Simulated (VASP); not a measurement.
Set up this calculation in VASP 6.6.1, as the native input.

* Task: relaxation of cell and atoms
* Functional: RPBE
* Potentials or basis: VASP PAW PBE potentials, release 64 (Ni)
* Cutoff: 600 eV
* k mesh: 14 × 14 × 8
* Occupations: fermi-dirac, width 0.1 eV
* Spin: no spin polarisation
* Dipole correction: no
* Further INCAR settings: ALGO = Normal; EDIFF = 1e-07; IBRION = 2; EDIFFG = -0.01; NSW = 80; ISIF = 3

The structure of Ni lies in POSCAR:

```
Ni
1.0
    2.4917559660      0.0000000000      0.0000000000
   -1.2458779830      2.1579239666      0.0000000000
    0.0000000000      0.0000000000      4.0690374925
Ni
2
Direct
    0.3333333333      0.6666666667      0.2500000000
    0.6666666667      0.3333333333      0.7500000000
```

These files were run (other wordings do the same):

INCAR

```
ALGO     = Normal         # electronic algorithm
EDIFF    = 1E-7           # SCF threshold, eV
EDIFFG   = -0.01          # ionic threshold
ENCUT    = 600            # plane-wave cutoff, eV
GGA      = RP             # functional
IBRION   = 2              # ionic algorithm
ISIF     = 3              # what is computed and relaxed
ISMEAR   = -1             # smearing method
LASPH    = True           # aspherical terms in the spheres
LCHARG   = False          # write CHGCAR
LREAL    = False          # projectors in reciprocal space
LWAVE    = False          # write WAVECAR
NELM     = 80             # most SCF steps
NSW      = 80             # ionic steps
PREC     = Accurate       # precision mode
SIGMA    = 0.1            # smearing width, eV
```

KPOINTS

```
k-points
0
Gamma
  14 14 8
```

Potentials or basis: VASP PAW PBE potentials, release 64 (Ni).

The run is started by

```console
$ cat potpaw_PBE.64/Ni/POTCAR > POTCAR
$ mpirun -np 1 vasp_std > vasp.out
```

It gave:

```json
{
  "Relaxed volume": "11.23 Å³/atom",
  "Relaxed cell": "a = 2.508 Å, b = 2.508 Å, c = 4.122 Å, α = 90.00°, β = 90.00°, γ = 120.00°",
  "Space group after relaxing (to 0.05 Å)": "P6_3/mmc (No. 194)",
  "Energy gained by relaxing": "4.3 meV/atom",
  "Ionic steps": "6",
  "Pressure after relaxing": "-0.1 GPa",
  "Band gap on the k mesh": "zero (band 10 reaches 9.01 eV, above the bottom of band 11 at 8.50 eV)"
}
```

Caveat: the PAW data sets were made with another functional, which shifts forces and pressure a little; the run has no spin polarisation.

Run time: 86 s on 1 thread of AMD EPYC 9R45 96-Core Processor (Zen 5), on a shared host, peak memory 0.14 GiB.
